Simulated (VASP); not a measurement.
# MoS2: single point with PBEsol+D3(BJ)

The system is MoS2, a sheet with vacuum.

```
S Mo
1.0
     3.11688    0.00000    0.00000
    -1.55844    2.69930    0.00000
     0.00000    0.00000   30.04000
S Mo
2 1
Direct
  0.66667 0.33333 0.23288
  0.66667 0.33333 0.33702
  0.33333 0.66667 0.28495
```

```
Program             : VASP 6.6.1
Task                : single point
Functional          : PBEsol
Dispersion          : D3(BJ)
Potentials or basis : VASP PAW PBE potentials, release 64 (S, Mo_sv)
Cutoff              : 400 eV
k mesh              : 12 × 12 × 1
Occupations         : gaussian, width 0.03 eV
Spin                : no spin polarisation
```

```yaml
Band_gap_on_the_k_mesh: 1.90 eV
Dispersion_energy_per_atom: -0.250 eV
```

Levels at points of the mesh, in eV from the valence-band top:
| k point | band 9 | band 10 | band 11 | band 12 | band 13 | band 14 | band 15 | band 16 | band 17 | band 18 |
| --- | --- | --- | --- | --- | --- | --- | --- | --- | --- | --- |
| (0.00, 0.00, 0.00) | -2.59 | -1.95 | -1.42 | -1.42 | -0.17 | 2.95 | 2.95 | 3.21 | 3.21 | 5.50 |
| (0.50, 0.00, 0.00) | -4.23 | -3.20 | -2.01 | -0.83 | -0.68 | 2.50 | 2.98 | 3.98 | 4.53 | 6.25 |

Wall time 2.1 min on 1 thread of Intel Xeon 8481C, with other jobs on the host, peak memory 0.3 GiB.
